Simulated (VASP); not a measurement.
# BeH2O2 (P2_12_12_1) in VASP: settings compared, part 2 of 2

VASP 6.6.1. Earlier steps stand in the parts before.

### Step 3. Electric field gradients, r2SCAN

The input, POSCAR:

```
BeH2O2
1.0
    4.5336000000      0.0000000000      0.0000000000
    0.0000000000      4.6255000000      0.0000000000
    0.0000000000      0.0000000000      7.0384000000
Be H O
4 8 8
Direct
    0.0425712169      0.6926632457      0.6260015710
    0.4574287831      0.3073367543      0.1260015710
    0.5425712169      0.8073367543      0.3739984290
    0.9574287831      0.1926632457      0.8739984290
    0.2763572249      0.0903971940      0.5789958040
    0.2236427751      0.9096028060      0.0789958040
    0.7763572249      0.4096028060      0.4210041960
    0.7236427751      0.5903971940      0.9210041960
    0.3531519731      0.4113808375      0.7851934763
    0.1468480269      0.5886191625      0.2851934763
    0.8531519731      0.0886191625      0.2148065237
    0.6468480269      0.9113808375      0.7148065237
    0.1715354885      0.1139189356      0.0563365772
    0.3284645115      0.8860810644      0.5563365772
    0.6715354885      0.3860810644      0.9436634228
    0.8284645115      0.6139189356      0.4436634228
    0.1561570725      0.3944598804      0.7260281800
    0.3438429275      0.6055401196      0.2260281800
    0.6561570725      0.1055401196      0.2739718200
    0.8438429275      0.8944598804      0.7739718200
```

The input, INCAR.step1:

```
SYSTEM = BeH2O2
ALGO = Normal
EDIFF = 1E-4
ENCUT = 520
GGA = PE
ISMEAR = -1
LASPH = .TRUE.
LCHARG = .FALSE.
LREAL = Auto
LWAVE = .TRUE.
NBANDS = 48
NELM = 100
PREC = Accurate
SIGMA = 0.02
```

The input, INCAR.step2:

```
SYSTEM = BeH2O2
ALGO = Normal
EDIFF = 1E-8
ENCUT = 520
ISIF = 2
ISMEAR = -1
ISTART = 1
LASPH = .TRUE.
LCHARG = .FALSE.
LEFG = .TRUE.
LMIXTAU = .TRUE.
LREAL = Auto
LWAVE = .FALSE.
METAGGA = R2SCAN
NBANDS = 48
NELM = 100
PREC = Accurate
SIGMA = 0.02
```

The input, KPOINTS:

```
k-points
0
G
  5 5 3
  0 0 0
```

Potentials or basis: VASP PAW PBE potentials, release 64 (Be, H, O).

Launch:

```console
$ cat potpaw_PBE.64/Be/POTCAR potpaw_PBE.64/H/POTCAR potpaw_PBE.64/O/POTCAR > POTCAR
$ cp INCAR.step1 INCAR
$ mpirun -np 1 vasp_std > vasp.out
$ cp INCAR.step2 INCAR
$ mpirun -np 1 vasp_std > vasp.out
```

OUTCAR:

```text
SYSTEM = BeH2O2
   EDIFF = 1E-8
   ENCUT = 520
   ISIF = 2
   ISMEAR = -1
   ISTART = 1
   LASPH = .TRUE.
   LREAL = Auto
   METAGGA = R2SCAN
   NELM = 100
   PREC = Accurate

 ion  position               nearest neighbor table
   1  0.043  0.693  0.626-  17 1.63  14 1.65  16 1.65  20 1.66
   2  0.457  0.307  0.126-  18 1.63  13 1.65  15 1.65  19 1.66
   3  0.543  0.807  0.374-  19 1.63  16 1.65  14 1.65  18 1.66
   4  0.957  0.193  0.874-  20 1.63  15 1.65  13 1.65  17 1.66
   5  0.276  0.090  0.579-  14 0.99
   6  0.224  0.910  0.079-  13 0.99
   7  0.776  0.410  0.421-  16 0.99
   8  0.724  0.590  0.921-  15 0.99
   9  0.353  0.411  0.785-  17 0.99
  10  0.147  0.589  0.285-  18 0.99
  11  0.853  0.089  0.215-  19 0.99
  12  0.647  0.911  0.715-  20 0.99
[... 1153 lines left out ...]
---------------------------------------------------------------------

 Electric field gradients after diagonalization (V/A^2)
 (convention: |V_zz| > |V_xx| > |V_yy|)
----------------------------------------------------------------------
 ion       V_xx      V_yy      V_zz     asymmetry (V_yy - V_xx)/ V_zz
----------------------------------------------------------------------
   1      -0.851    -0.127     0.977       0.741
   2      -0.851    -0.127     0.977       0.741
   3      -0.851    -0.127     0.977       0.741
   4      -0.851    -0.127     0.977       0.741
   5     -17.561   -15.757    33.317       0.054
   6     -17.561   -15.757    33.317       0.054
[... 12 lines left out ...]
  19     -72.040   -29.113   101.152       0.424
  20     -72.040   -29.113   101.152       0.424
----------------------------------------------------------------------

           NMR quadrupolar parameters

 Cq : quadrupolar parameter    Cq=e*Q*V_zz/h
 eta: asymmetry parameters     (V_yy - V_xx)/ V_zz
 Q  : nuclear electric quadrupole moment in mb (millibarn)
----------------------------------------------------------------------
 ion       Cq(MHz)       eta       Q (mb)
----------------------------------------------------------------------
   1       0.002       0.741       1.000
   2       0.002       0.741       1.000
   3       0.002       0.741       1.000
   4       0.002       0.741       1.000
   5       0.081       0.054       1.000
   6       0.081       0.054       1.000
[... 12 lines left out ...]
  19       0.245       0.424       1.000
  20       0.245       0.424       1.000
----------------------------------------------------------------------
```

OUTCAR.step1:

```text
SYSTEM = BeH2O2
   EDIFF = 1E-4
   ENCUT = 520
   GGA = PE
   ISMEAR = -1
   LASPH = .TRUE.
[... 1122 lines left out ...]
      1.01391      4.20737      0.55600         0.019991     -0.087902      0.020223
[... 12 lines left out ...]
      2.97475      0.48818      1.92832        -0.060000      0.006490      0.028422
      3.82565      4.13732      5.44752         0.060000     -0.006490      0.028422
 -----------------------------------------------------------------------------------
    total drift:                               -0.000000      0.000000      0.000000

  FREE ENERGIE OF THE ION-ELECTRON SYSTEM (eV)
  ---------------------------------------------------
  free  energy   TOTEN  =      -116.3283083344 eV

  energy  without entropy=     -116.3283083344  energy(sigma->0) =     -116.32830833
```

It took 7.5 min on 1 thread of AMD EPYC 9R14 (Zen 4), shared host; peak memory 0.28 GiB.

Results:

```
Free energy                             : -129.3798 eV
Pressure                                : -3.0 GPa
Largest force                           : 0.296 eV/Å
Band gap on the k mesh                  : 6.21 eV
Largest electric field gradient by atom : Be +1.0; H +33.3, +32.8 (each value once); O +101.7, +101.2 (each value once) V/Å²
```

Forces in eV/Å, atoms in the order of the input:
```
Be   0.014 -0.025  0.003
Be  -0.014  0.025  0.003
Be   0.014  0.025 -0.003
Be  -0.014 -0.025 -0.003
H    0.081 -0.280 -0.052
H   -0.081  0.280 -0.052
H    0.081  0.280  0.052
H   -0.081 -0.280  0.052
H   -0.255 -0.031 -0.143
H    0.255  0.031 -0.143
H   -0.255  0.031  0.143
H    0.255 -0.031  0.143
O    0.121 -0.241 -0.003
O   -0.121  0.241 -0.003
O    0.121  0.241  0.003
O   -0.121 -0.241  0.003
O    0.202  0.084  0.170
O   -0.202 -0.084  0.170
O    0.202 -0.084 -0.170
O   -0.202  0.084 -0.170
```

Levels at points of the mesh, in eV from the valence-band top:
```tsv
k point	band 29	band 30	band 31	band 32	band 33	band 34	band 35	band 36
(0.00, 0.00, 0.00)	-0.23	-0.21	-0.01	0.00	6.21	9.29	9.59	9.99
```

Electric field gradients, principal values (V/Å²):
| atom | least | middle | greatest (by size) |
| --- | --- | --- | --- |
| 1 Be | -0.127 | -0.851 | 0.977 |
| 2 Be | -0.127 | -0.851 | 0.977 |
| 3 Be | -0.127 | -0.851 | 0.977 |
| 4 Be | -0.127 | -0.851 | 0.977 |
| 5 H | -15.757 | -17.561 | 33.317 |
| 6 H | -15.757 | -17.561 | 33.317 |
| 7 H | -15.757 | -17.561 | 33.317 |
| 8 H | -15.757 | -17.561 | 33.317 |
| 9 H | -15.598 | -17.175 | 32.773 |
| 10 H | -15.598 | -17.175 | 32.773 |
| 11 H | -15.598 | -17.175 | 32.773 |
| 12 H | -15.598 | -17.175 | 32.773 |
| 13 O | -27.758 | -73.949 | 101.707 |
| 14 O | -27.758 | -73.949 | 101.707 |
| 15 O | -27.758 | -73.949 | 101.707 |
| 16 O | -27.758 | -73.949 | 101.707 |
| 17 O | -29.113 | -72.040 | 101.152 |
| 18 O | -29.113 | -72.040 | 101.152 |
| 19 O | -29.113 | -72.040 | 101.152 |
| 20 O | -29.113 | -72.040 | 101.152 |

Caveat: the cell stands under tension; without QUAD_EFG the Cq values of the log hold for a quadrupole moment of 1 mb, not for the nuclei; the PAW data sets were made with another functional, which shifts forces and pressure a little; an odd mesh through Γ misses points on the zone boundary, where band edges can lie.
